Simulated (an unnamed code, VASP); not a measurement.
## One calculation of SiGe, two programs

File INCAR:

```
  PREC = Accurate
  ENCUT = 520
  EDIFF = 1E-6
  ISMEAR = 0
  SIGMA = 0.03
  LREAL = F
  LASPH = T
  NELM = 80
  ALGO = Normal
  ISIF = 2
  LWAVE = F
  LCHARG = F
  GGA = PS
  NBANDS = 26
```

The input KPOINTS:

```
regular mesh
0
Gamma
  12 12 6
```

The input POSCAR:

```
SiGe
1.0
    3.7935520603      0.0000000000      0.0000000000
   -1.8967760302      3.2853124548      0.0000000000
    0.0000000000      0.0000000000      6.2665470583
Si Ge
2 2
Direct
    0.6666666667      0.3333333333      0.8745463082
    0.3333333333      0.6666666667      0.3745463082
    0.6666666667      0.3333333333      0.4926925203
    0.3333333333      0.6666666667     -0.0073074797
```

Input for the unnamed code:

```yaml
crystal:
  lattice:
    - [3.7935520603, 0.0, 0.0]
    - [-1.8967760302, 3.2853124548, 0.0]
    - [0.0, 0.0, 6.2665470583]
  atoms:
    - { symbol: Si, position: [0.6666666667, 0.3333333333, 0.8745463082] }
    - { symbol: Si, position: [0.3333333333, 0.6666666667, 0.3745463082] }
    - { symbol: Ge, position: [0.6666666667, 0.3333333333, 0.4926925203] }
    - { symbol: Ge, position: [0.3333333333, 0.6666666667, -0.0073074797] }
basis:
  ecutwfc: 420
kpoints:
  mp_grid: { grid: [12, 12, 6] }
hamiltonian:
  xc: pbesol
  pseudopotentials: { kind: paw, paw: { folder: soft_1 } }
scf:
  occupations: { method: gaussian, width: 0.03 }
output:
  forces: true
  stress: true
  eigenvalues: true
```

Alike in both runs: task single point; functional PBEsol; k mesh 12 × 12 × 6; occupations gaussian, width 0.03 eV; no spin polarisation.

|  | VASP | unnamed code |
| --- | --- | --- |
| version | VASP 6.6.1 | unnamed code |
| potentials or method | VASP PAW PBE potentials, release 64 (Si, Ge_d) | scalar-relativistic, plane waves, PAW |
| plane-wave cutoff (eV) | 520 | 420 |
| valence electrons in the cell | 36 | 36 |

The unnamed code gave:

* gap on the k mesh at the Fermi level (eV): 0.22
* least direct gap on the mesh (eV): 0.63
* pressure (GPa): 8.3
* traceless stress, the component that is largest in VASP (GPa): -2.61
* rms of the force components (eV/Å): 0.393

Q: What did VASP give for the same quantities?

A: gap on the k mesh at the Fermi level (eV): 0.22; least direct gap on the mesh (eV): 0.63; pressure (GPa): 8.3; traceless stress, the component that is largest in VASP (GPa): -2.60; rms of the force components (eV/Å): 0.392.

VASP's potentials were made for PBE, not for PBEsol, and the unnamed code warns of the same on its side. Atom by atom the forces differ by 0.001 eV/Å (rms over components).

Cost of the runs:

|  | unnamed code | VASP |
| --- | --- | --- |
| wall time | 15 s | not given |
| run on | 1 thread | 1 core |
| processor | Intel Xeon Platinum 8259CL (Skylake/Cascade Lake) | Intel Xeon 8259CL |
| launch command | `dft run input.yaml --threads 1 --pin off --max-ram 2048MiB --backend cpu --events-out ev --progress --plain --runs-dir out` | `mpirun -np 1 vasp_std > vasp.out` |

Each run was timed once on a shared host, so it is rough. A time includes anything else that the run computed. The unnamed code was a development build. These times show the scale of the cost.
